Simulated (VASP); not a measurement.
# InSe in VASP: single point with PBEsol+D4

Aim: the single point of InSe with PBEsol+D4.

Program: VASP 6.6.1. These are calculated values, not measurements. Logs are shortened: lines on timing, memory, paths and dates and some standing lists are left out, and cuts for length are marked.

## 1. The cell of the first run

The cell holds a slab with vacuum, 4 atoms: a = 4.022 Å, b = 4.022 Å, c = 30.580 Å, α = 90.00°, β = 90.00°, γ = 120.00°.

## 2. Single point, PBEsol+D4

The input, INCAR:

```
SYSTEM = InSe
PREC = Accurate
ENCUT = 400
EDIFF = 1E-6
ISMEAR = 0
SIGMA = 0.04
LREAL = .False.
LASPH = .True.
NELM = 120
ALGO = Normal
ISIF = 2
LWAVE = .False.
LCHARG = .False.
LDIPOL = .True.
IDIPOL = 3
DIPOL = 0.5 0.5 0.327
GGA = PS
IVDW = 13
NBANDS = 27
GGA_COMPAT = .False.
NELMDL = -8
```

The input, KPOINTS:

```
regular mesh
0
Gamma
  12 12 1
  0 0 0
```

The input, POSCAR:

```
InSe
1.0
    4.0216635923      0.0000000000      0.0000000000
   -2.0108317962      3.4828628364      0.0000000000
    0.0000000000      0.0000000000     30.5800000000
Se In
2 2
Direct
    0.6666666667      0.3333333333      0.2407939828
    0.6666666667      0.3333333333      0.4138993740
    0.3333333333      0.6666666667      0.2820795080
    0.3333333333      0.6666666667      0.3724943359
```

Potentials or basis: VASP PAW PBE potentials, release 64 (Se, In_d).

The run is started by

```console
> cat potpaw_PBE.64/Se/POTCAR potpaw_PBE.64/In_d/POTCAR > POTCAR
> mpirun -np 1 vasp_std > vasp.out
```

OUTCAR:

```text
SYSTEM = InSe
   PREC = Accurate
   ENCUT = 400
   EDIFF = 1E-6
   ISMEAR = 0
   LREAL = .False.
   LASPH = .True.
   NELM = 120
   ISIF = 2
   GGA = PS
   IVDW = 13
   NELMDL = -8

 ion  position               nearest neighbor table
   1  0.667  0.333  0.241-   3 2.64   3 2.64   3 2.64
   2  0.667  0.333  0.414-   4 2.64   4 2.64   4 2.64
   3  0.333  0.667  0.282-   1 2.64   1 2.64   1 2.64   4 2.76
   4  0.333  0.667  0.372-   2 2.64   2 2.64   2 2.64   3 2.76

  LATTYP: Found a hexagonal cell.
 ALAT       =     4.0216635923
 C/A-ratio  =     7.6038184941

  Lattice vectors:

 A1 = (   4.0216635923,   0.0000000000,   0.0000000000)
 A2 = (  -2.0108317962,   3.4828628364,   0.0000000000)
 A3 = (   0.0000000000,   0.0000000000,  30.5800000000)

Analysis of symmetry for initial positions (statically):
=====================================================================
 Subroutine PRICEL returns:
 Original cell was already a primitive cell.

 Routine SETGRP: Setting up the symmetry group for a
 hexagonal supercell.

 Subroutine GETGRP returns: Found  6 space group operations
 (whereof  6 operations were pure point group operations)
 out of a pool of 24 trial point group operations.

The static configuration has the point symmetry C_3v.

Analysis of symmetry for dynamics (positions and initial velocities):
=====================================================================
 Subroutine PRICEL returns:
 Original cell was already a primitive cell.

 Routine SETGRP: Setting up the symmetry group for a
 hexagonal supercell.

 Subroutine GETGRP returns: Found  6 space group operations
 (whereof  6 operations were pure point group operations)
 out of a pool of 24 trial point group operations.

The dynamic configuration has the point symmetry C_3v.

 Subroutine INISYM returns: Found  6 space group operations
 (whereof  6 operations are pure point group operations),
 and found     1 'primitive' translations

----------------------------------------------------------------------------------------

                                     Primitive cell

  volume of cell :     428.3311

  direct lattice vectors                    reciprocal lattice vectors
     4.021663592  0.000000000  0.000000000     0.248653319  0.143560061  0.000000000
    -2.010831796  3.482862836  0.000000000     0.000000000  0.287120121  0.000000000
     0.000000000  0.000000000 30.580000000     0.000000000  0.000000000  0.032701112

  length of vectors
     4.021663592  4.021663592 30.580000000     0.287120121  0.287120121  0.032701112

  position of ions in fractional coordinates (direct lattice)
     0.666666667  0.333333333  0.240793983
     0.666666667  0.333333333  0.413899374
     0.333333333  0.666666667  0.282079508
     0.333333333  0.666666667  0.372494336

  ion indices of the primitive-cell ions
   primitive index   ion index
                 1           1
                 2           2
                 3           3
                 4           4

----------------------------------------------------------------------------------------

 KPOINTS: regular mesh

Automatic generation of k-mesh.
 Grid dimensions read from file:
 generate k-points for:   12   12    1

 Generating k-lattice:

  Cartesian coordinates                     Fractional coordinates (reciprocal lattice)
     0.020721110  0.011963338  0.000000000     0.083333333  0.000000000  0.000000000
     0.000000000  0.023926677  0.000000000     0.000000000  0.083333333  0.000000000
     0.000000000  0.000000000  0.032701112     0.000000000  0.000000000  1.000000000

  Length of vectors
     0.023926677  0.023926677  0.032701112

  Shift w.r.t. Gamma in fractional coordinates (k-lattice)
     0.000000000  0.000000000  0.000000000

 Subroutine IBZKPT returns following result:
 ===========================================

 Found     19 irreducible k-points:

 Following reciprocal coordinates:
            Coordinates               Weight
  0.000000  0.000000  0.000000      1.000000
  0.083333  0.000000  0.000000      6.000000
  0.166667  0.000000  0.000000      6.000000
  0.250000  0.000000  0.000000      6.000000
  0.333333  0.000000  0.000000      6.000000
  0.416667  0.000000  0.000000      6.000000
[... 11 lines left out ...]
  0.333333  0.250000  0.000000     12.000000
  0.333333  0.333333  0.000000      2.000000
   k-points           NKPTS =     19   k-points in BZ     NKDIM =     19   number of bands    NBANDS=     27
   number of dos      NEDOS =    301   number of ions     NIONS =      4
   total plane-waves  NPLWV = 156800
   dimension x,y,z NGX =    28 NGY =   28 NGZ =  200
   dimension x,y,z NGXF=    56 NGYF=   56 NGZF=  400
   ions per type =               2   2
   NGX,Y,Z   is equivalent  to a cutoff of  11.57, 11.57, 10.87 a.u.
   NGXF,Y,Z  is equivalent  to a cutoff of  23.15, 23.15, 21.75 a.u.
 SYSTEM =  InSe
   PREC   = accura    normal or accurate (medium, high low for compatibility)
   ISTART =      0    job   : 0-new  1-cont  2-samecut
   ICHARG =      2    charge: 1-file 2-atom 10-const
   ISPIN  =      1    spin polarized calculation?
   LNONCOLLINEAR =      F non collinear calculations
   LSORBIT =      F    spin-orbit coupling
   LASPH  =      T    aspherical Exc in radial PAW
   ENCUT  =  400.0 eV  29.40 Ry    5.42 a.u.   6.56  6.56 49.87*2*pi/ulx,y,z
   NELM   =    120;   NELMIN=  2; NELMDL= -8     # of ELM steps
   EDIFF  = 0.1E-05   stopping-criterion for ELM
   LREAL  =      F    real-space projection
   EDIFFG = 0.1E-04   stopping-criterion for IOM
   NSW    =      0    number of steps for IOM
   IBRION =     -1    ionic relax: 0-MD 1-quasi-New 2-CG
   NFREE  =      0    steps in history (QN), initial steepest desc. (CG)
   ISIF   =      2    stress and relaxation
   ISYM   =      2    0-nonsym 1-usesym 2-fastsym
   POTIM  = 0.5000    time-step for ionic-motion
   TEBEG  =    0.0;   TEEND  =   0.0 temperature during run
   PSTRESS=    0.0 pullay stress
   NELECT =      38.0000    total number of electrons
   NUPDOWN=      -1.0000    fix difference up-down
   EMIN   =  10.00;   EMAX   =-10.00  energy-range for DOS
   EFERMI =   0.00;   METHOD = LEGACY
   ISMEAR =     0;   SIGMA  =   0.04  broadening in eV -4-tet -1-fermi 0-gaus
   EFERMI_NEDOS =   21; number of points for ismear=-14 and -15
   IALGO  =     38    algorithm
   IMIX   =      4    mixing-type and parameters
     AMIX     =   0.40;   BMIX     =  1.00
     AMIX_MAG =   1.60;   BMIX_MAG =  1.00
  volume/ion in A,a.u.               =     107.08       722.63
  Fermi-wavevector in a.u.,A,eV,Ry     =   0.730146  1.379775  7.253438  0.533113
  Thomas-Fermi vector in A             =   1.822043
   LORBIT       =      0    0 simple, 1 ext, 2 COOP (PROOUT), +10 PAW based schemes
   GGA     = PS    functional components
   LHFCALC =     F    Hartree Fock is set to
   AEXX    =    0.0000 exact exchange contribution
   IVDW    =    13    specifies the selected vdW correction
   LEPSILON=     F    determine dielectric tensor
   LRPA    =     F    only Hartree local field effects (RPA)
 non-spin polarized calculation
 Gauss-broadening in eV      SIGMA  =   0.04
  energy-cutoff  :      400.00
  volume of cell :      428.33
 maximum number of plane-waves:      7887
 NGX is ok and might be reduce to    28
   NGX = 13   NGY = 13   NGZ = 99

 dipolmoment           0.000000      0.000000     -0.000001 electrons x Angstroem

 number of electron      38.0000000 magnetization

 dipolmoment           0.000000      0.000000      0.000614 electrons x Angstroem

 Free energy of the ion-electron system (eV)
  ---------------------------------------------------
  ext. energy  EPLUGINS =         0.00000000
  ---------------------------------------------------
  free energy    TOTEN  =       -15.55511300 eV

  energy without entropy =      -15.55511300  energy(sigma->0) =      -15.55511300

 E-fermi :  -3.2501     XC(G=0):  -2.7933

 val. band max:       -3.4404947009   @ k =   0.0833   0.0833   0.0000
 cond. band min:      -1.9275369289   @ k =   0.0000   0.0000   0.0000
 fundamental gap:      1.5129577720
 Fermi energy:        -3.2500543683

 k-point     1 :       0.0000    0.0000    0.0000
  band No.  band energies     occupation
      1     -17.4791      2.00000
      2     -17.2730      2.00000
      3     -17.2730      2.00000
      4     -17.1799      2.00000
      5     -17.1799      2.00000
      6     -17.1718      2.00000
[... 19 lines left out ...]
     26       2.6288      0.00000
     27       2.7860      0.00000

 k-point     2 :       0.0833    0.0000    0.0000
  band No.  band energies     occupation
      1     -17.4789      2.00000
      2     -17.3001      2.00000
      3     -17.2720      2.00000
      4     -17.2135      2.00000
      5     -17.1751      2.00000
      6     -17.1747      2.00000
[... 19 lines left out ...]
     26       2.5365      0.00000
     27       2.7148      0.00000

 k-point     3 :       0.1667    0.0000    0.0000
  band No.  band energies     occupation
      1     -17.4825      2.00000
      2     -17.3589      2.00000
      3     -17.2892      2.00000
      4     -17.2702      2.00000
      5     -17.1805      2.00000
      6     -17.1619      2.00000
[... 19 lines left out ...]
     26       2.5721      0.00000
     27       2.9546      0.00000

 k-point     4 :       0.2500    0.0000    0.0000
  band No.  band energies     occupation
      1     -17.5064      2.00000
      2     -17.4034      2.00000
      3     -17.3692      2.00000
      4     -17.2695      2.00000
      5     -17.1881      2.00000
      6     -17.1438      2.00000
[... 19 lines left out ...]
     26       2.8191      0.00000
     27       3.3548      0.00000

 k-point     5 :       0.3333    0.0000    0.0000
  band No.  band energies     occupation
      1     -17.5510      2.00000
      2     -17.4342      2.00000
      3     -17.4149      2.00000
      4     -17.2702      2.00000
      5     -17.1954      2.00000
      6     -17.1251      2.00000
[... 19 lines left out ...]
     26       3.2419      0.00000
     27       3.9269      0.00000

 k-point     6 :       0.4167    0.0000    0.0000
  band No.  band energies     occupation
      1     -17.5869      2.00000
      2     -17.4755      2.00000
      3     -17.4150      2.00000
      4     -17.2713      2.00000
      5     -17.2007      2.00000
      6     -17.1112      2.00000
[... 294 lines left out ...]
      1     -17.5981      2.00000
      2     -17.4931      2.00000
      3     -17.4141      2.00000
      4     -17.2844      2.00000
      5     -17.1895      2.00000
      6     -17.1172      2.00000
[... 19 lines left out ...]
     26       4.1433      0.00000
     27       4.7013      0.00000

 k-point    17 :       0.2500    0.2500    0.0000
  band No.  band energies     occupation
      1     -17.5839      2.00000
      2     -17.4793      2.00000
      3     -17.4154      2.00000
      4     -17.2866      2.00000
      5     -17.1831      2.00000
      6     -17.1268      2.00000
[... 19 lines left out ...]
     26       3.9381      0.00000
     27       4.1690      0.00000

 k-point    18 :       0.3333    0.2500    0.0000
  band No.  band energies     occupation
      1     -17.5969      2.00000
      2     -17.4951      2.00000
      3     -17.4141      2.00000
      4     -17.2914      2.00000
      5     -17.1795      2.00000
      6     -17.1270      2.00000
[... 19 lines left out ...]
     26       4.2565      0.00000
     27       4.3835      0.00000

 k-point    19 :       0.3333    0.3333    0.0000
  band No.  band energies     occupation
      1     -17.5995      2.00000
      2     -17.4995      2.00000
      3     -17.4137      2.00000
      4     -17.2949      2.00000
      5     -17.1740      2.00000
      6     -17.1317      2.00000
[... 19 lines left out ...]
     26       4.0933      0.00000
     27       4.5519      0.00000

------------------------ aborting loop because EDIFF is reached ----------------------------------------

 vacuum level on the upper side and lower side of the slab       (xc-potential included)        -0.001        -0.009

  DFT-D4 for vdW energy calculation

  Edisp (eV):   -0.53115

  FORCE on cell =-STRESS in cart. coord.  units (eV):
  Direction    XX          YY          ZZ          XY          YZ          ZX
  --------------------------------------------------------------------------------------
  -------------------------------------------------------------------------------------
  Total      -0.82517    -0.82517    -0.04424     0.00000     0.00000     0.00000
  in kB      -3.08656    -3.08656    -0.16548     0.00000     0.00000     0.00000
  external pressure =       -2.11 kB  Pullay stress =        0.00 kB

 VOLUME and BASIS-vectors are now :
 -----------------------------------------------------------------------------
  energy-cutoff  :      400.00
  volume of cell :      428.33
      direct lattice vectors                 reciprocal lattice vectors
     4.021663592  0.000000000  0.000000000     0.248653319  0.143560061  0.000000000
    -2.010831796  3.482862836  0.000000000     0.000000000  0.287120121  0.000000000
     0.000000000  0.000000000 30.580000000     0.000000000  0.000000000  0.032701112

 POSITION                                       TOTAL-FORCE (eV/Angst)
 -----------------------------------------------------------------------------------
      2.01083      1.16095      7.36348         0.000000      0.000000     -0.021488
      2.01083      1.16095     12.65704         0.000000     -0.000000     -0.003059
     -0.00000      2.32191      8.62599        -0.000000      0.000000      0.028747
     -0.00000      2.32191     11.39088        -0.000000     -0.000000     -0.004200
 -----------------------------------------------------------------------------------
    total drift:                                0.000000     -0.000000      0.000533

  FREE ENERGIE OF THE ION-ELECTRON SYSTEM (eV)
  ---------------------------------------------------
  free  energy   TOTEN  =       -16.0862655845 eV

  energy  without entropy=      -16.0862655845  energy(sigma->0) =      -16.08626558

 vacuum level on the upper side and lower side of the slab         2.514         2.506
```

It took 4.2 min on 1 thread of Intel Xeon (Emerald Rapids), shared host; peak memory 0.48 GiB.

What came out:

- Free energy: -16.0863 eV
- Largest force: 0.029 eV/Å
- Band gap on the k mesh: 1.51 eV (least direct gap 1.59 eV)
- Dispersion energy per atom: -0.133 eV

Forces on the atoms (eV/Å):
```
Se   0.000  0.000 -0.021
Se   0.000  0.000 -0.003
In   0.000  0.000  0.029
In   0.000  0.000 -0.004
```

Levels at points of the mesh, in eV from the valence-band top:
```tsv
k point	band 17	band 18	band 19	band 20	band 21	band 22
(0.00, 0.00, 0.00)	-0.49	-0.49	-0.08	1.51	2.67	4.95
(0.50, 0.00, 0.00)	-1.59	-1.45	-0.98	2.22	2.30	4.14
```

Caveat: the PAW data sets were made with another functional, which shifts forces and pressure a little; spin-orbit coupling is left out, which moves the levels of the heavy elements.
